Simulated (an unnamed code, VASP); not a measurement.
**H: VASP beside the unnamed code**

The input INCAR:

```
PREC = Accurate ; ENCUT = 500
EDIFF = 1E-6 ; ISMEAR = 0
SIGMA = 0.02 ; LREAL = F
LASPH = T ; NELM = 120
ALGO = Normal ; ISIF = 2
LWAVE = F ; LCHARG = F
GGA = PE ; NBANDS = 10
GGA_COMPAT = F
```

KPOINTS

```
Automatic mesh
0
Gamma
  9 9 6
```

POSCAR

```
H
1.0
    3.8401304226      0.0000000000      0.0000000000
   -1.9200652113      3.3256504998      0.0000000000
    0.0000000000      0.0000000000      5.0466615500
H
4
Direct
    0.3333333300      0.6666666700      0.1764958800
    0.6666666700      0.3333333300      0.6764958800
    0.6666666700      0.3333333300      0.8235041200
    0.3333333300      0.6666666700      0.3235041200
```

Input for the unnamed code:

```yaml
crystal:
  lattice:
    - [3.8401304226, 0.0, 0.0]
    - [-1.9200652113, 3.3256504998, 0.0]
    - [0.0, 0.0, 5.04666155]
  atoms:
    - { symbol: H, position: [0.33333333, 0.66666667, 0.17649588] }
    - { symbol: H, position: [0.66666667, 0.33333333, 0.67649588] }
    - { symbol: H, position: [0.66666667, 0.33333333, 0.82350412] }
    - { symbol: H, position: [0.33333333, 0.66666667, 0.32350412] }
basis:
  ecutwfc: 420
kpoints:
  mp_grid: { grid: [9, 9, 6] }
hamiltonian:
  xc: pbe
scf:
  occupations: { method: gaussian, width: 0.02 }
output:
  forces: true
  stress: true
  eigenvalues: true
  populations: true
```

Alike in both runs: task single point; functional PBE; k mesh 9 × 9 × 6; occupations gaussian, width 0.02 eV; no spin polarisation.

|  | VASP | unnamed code |
| --- | --- | --- |
| version | VASP 6.6.1 | unnamed code |
| potentials or method | VASP PAW PBE potentials, release 64 (H) | scalar-relativistic, plane waves, PAW |
| plane-wave cutoff (eV) | 500 | 420 |
| valence electrons in the cell | 4 | 4 |

VASP gave:

* gap on the k mesh at the Fermi level (eV): 9.40
* least direct gap on the mesh (eV): 9.40
* pressure (GPa): 0.2
* traceless stress, the component that is largest in VASP (GPa): 0.71
* rms of the force components (eV/Å): 0.174

Problem. What did the unnamed code give for the same quantities?

Solution. gap on the k mesh at the Fermi level (eV): 9.40; least direct gap on the mesh (eV): 9.40; pressure (GPa): 0.4; traceless stress, the component that is largest in VASP (GPa): 0.77; rms of the force components (eV/Å): 0.180.

Atom by atom the forces differ by 0.006 eV/Å (rms over components).

Run times:

- unnamed code: 1.5 s of wall time on 1 thread of an Arm Neoverse V1, started by `dft run input.yaml --threads 1 --pin off --max-ram 2560MiB --backend cpu --events-out ev --progress --plain --runs-dir out`.

Each time is that of a single run on a host shared with other jobs, which can slow it. A run may also have computed things that aren't shown. The unnamed code was a development build.
